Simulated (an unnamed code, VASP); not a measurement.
As in VASP and in the unnamed code

File INCAR:

```
SYSTEM = As
  PREC = Accurate
  ENCUT = 500
  EDIFF = 1E-6
  ISMEAR = -1
  SIGMA = 0.1
  LREAL = .False.
  LASPH = .True.
  NELM = 120
  ALGO = Normal
  ISIF = 2
  LWAVE = .False.
  LCHARG = .False.
  GGA = CA
  NBANDS = 12
  GGA_COMPAT = .False.
```

KPOINTS

```
Automatic mesh
0
Gamma
  2 2 2
  0 0 0
```

The input POSCAR:

```
As
1.0
    1.8799878575      1.0854114956      3.3276505507
   -1.8799878575      1.0854114956      3.3276505507
    0.0000000000     -2.1708229912      3.3276505507
As
2
Direct
    0.7695128170      0.7695128170      0.7695128170
    0.2304871830      0.2304871830      0.2304871830
```

Input for the unnamed code:

```yaml
crystal:
  lattice:
    - [1.8799878575, 1.0854114956, 3.3276505507]
    - [-1.8799878575, 1.0854114956, 3.3276505507]
    - [0.0, -2.1708229912, 3.3276505507]
  atoms:
    - { symbol: As, position: [0.769512817, 0.769512817, 0.769512817] }
    - { symbol: As, position: [0.230487183, 0.230487183, 0.230487183] }
hamiltonian:
  xc: lda
  pseudopotentials:
    kind: paw
    paw:
      As: "pseudopotentials/As.paw"
basis:
  ecutwfc: 420
  fft_grid_basis: typed
kpoints:
  mp_grid: { grid: [2, 2, 2], shift: [0, 0, 0] }
magnetization:
  spin_polarized: false
scf:
  occupations: { method: fermi_dirac, width: 0.1 }
  lower_state_search: "off"
output:
  stress: true
```

Alike in both runs: task single point; functional LDA; k mesh 2 × 2 × 2; occupations fermi-dirac, width 0.1 eV; no spin polarisation.

|  | VASP | unnamed code |
| --- | --- | --- |
| version | VASP 6.6.1 | unnamed code |
| potentials or method | VASP PAW LDA potentials, release 64 (As), cutoff 500 eV | plane waves (420 eV) with PAW, scalar-relativistic |
| valence electrons in the cell | 10 | 30 |

```csv
,VASP,unnamed code,unnamed code less VASP
pressure (GPa),13.2,12.8,-0.40
"traceless stress, the component that is largest in VASP (GPa)",-2.21,-2.25,-0.045
```

LDA's correlation is that of Perdew and Zunger in VASP and of Perdew and Wang (1992) in the unnamed code. VASP's potentials hold 10 valence electrons a cell and the unnamed code's 30, so a difference there can come from the potentials and not from the codes.

The k mesh is coarse, so the values compare programs but aren't converged.

How long it took:

- unnamed code: 0.31 s of wall time on 2 threads of an Arm Neoverse V1, started by `dft run input.yaml --threads 2 --pin off --max-ram 5120MiB --backend cpu --events-out ev --progress --plain --runs-dir out`.

Each time is that of a single run on a shared host, so it is rough. A time includes anything else that the run computed. The unnamed code was a development build.
